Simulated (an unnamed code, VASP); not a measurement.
**One calculation of PbS, two programs**

INCAR

```
SYSTEM = PbS
  ALGO = Normal
  EDIFF = 1E-6
  ENCUT = 520
  GGA = PS
  ISIF = 2
  ISMEAR = -1
  LASPH = .TRUE.
  LCHARG = .FALSE.
  LREAL = .FALSE.
  LWAVE = .FALSE.
  NBANDS = 28
  NELM = 80
  PREC = Accurate
  SIGMA = 0.01
```

KPOINTS

```
k-points
0
G
  7 7 3
  0 0 0
```

POSCAR

```
PbS
1.0
    2.9405000000     -2.9000000000      0.0000000000
    2.9405000000      2.9000000000      0.0000000000
   -1.0800500000      0.0000000000     12.0605687000
Pb S
2 2
Direct
    0.7756000000      0.7756000000      0.6363800000
    0.2244000000      0.2244000000      0.3636200000
    0.2684000000      0.2684000000      0.5986000000
    0.7316000000      0.7316000000      0.4014000000
```

Input for the unnamed code:

```yaml
crystal:
  lattice:
    - [2.9405, -2.9, 0.0]
    - [2.9405, 2.9, 0.0]
    - [-1.08005, 0.0, 12.0605687]
  atoms:
    - { symbol: Pb, position: [0.7756, 0.7756, 0.63638] }
    - { symbol: Pb, position: [0.2244, 0.2244, 0.36362] }
    - { symbol: S, position: [0.2684, 0.2684, 0.5986] }
    - { symbol: S, position: [0.7316, 0.7316, 0.4014] }
kpoints:
  mp_grid: { grid: [7, 7, 3] }
  band_path:
    path:
      - [0.0, 0.0, 0.0]
      - [-0.4951108913, 0.4951108913, 0.0]
      - [-0.5048891087, -0.4951108913, 0.0]
      - [-0.5, -0.5, 0.0]
      - [0.0, 0.0, 0.0]
      - [-0.5, -0.5, 0.5]
      - [-0.5155073626, -0.4844926374, 0.5]
      - [-0.4844926374, 0.4844926374, 0.5]
      - [0.0, 0.0, 0.5]
    npoints: 5
scf:
  occupations: { method: fermi_dirac, width: 0.01 }
hamiltonian:
  xc: pbesol
  pseudopotentials: { kind: all_electron, lapw: { basis_error: 0.0005 } }
output:
  forces: true
  stress: true
  eigenvalues: true
```

Change from the starting cell: zz strain of +3 %.

Alike in both runs: task single point; functional PBEsol; k mesh 7 × 7 × 3; occupations fermi-dirac, width 0.01 eV; no spin polarisation.

|  | VASP | unnamed code |
| --- | --- | --- |
| version | VASP 6.6.1 | unnamed code |
| potentials or method | VASP PAW PBE potentials, release 64 (Pb_d, S), cutoff 520 eV | all-electron LAPW, scalar-relativistic |

```tsv
	VASP	unnamed code	unnamed code less VASP
gap on the k mesh at the Fermi level (eV)	1.16	1.16	+0.003
rms of the force components (eV/Å)	0.399	0.399	+0.0003
```

VASP's potentials were made for PBE, not for PBEsol. Atom by atom the forces differ by 0.001 eV/Å (rms over components). The unnamed code ran all-electron here, and VASP with PAW potentials.

Neither program's run includes spin-orbit coupling.

Time and hardware:

|  | unnamed code | VASP |
| --- | --- | --- |
| wall time | 111 s | not given |
| run on | 1 thread | 1 core |
| processor | Arm Neoverse V1 | AMD EPYC 7R13 (Zen 3) |
| launch command | `dft run input.yaml --threads 1 --pin off --max-ram 6144MiB --backend cpu --events-out ev --progress --plain --runs-dir out` | `mpirun -np 1 vasp_std > vasp.out` |

Each run was timed once on a shared host, so it is rough. A time includes anything else that the run computed. The unnamed code was a development build.
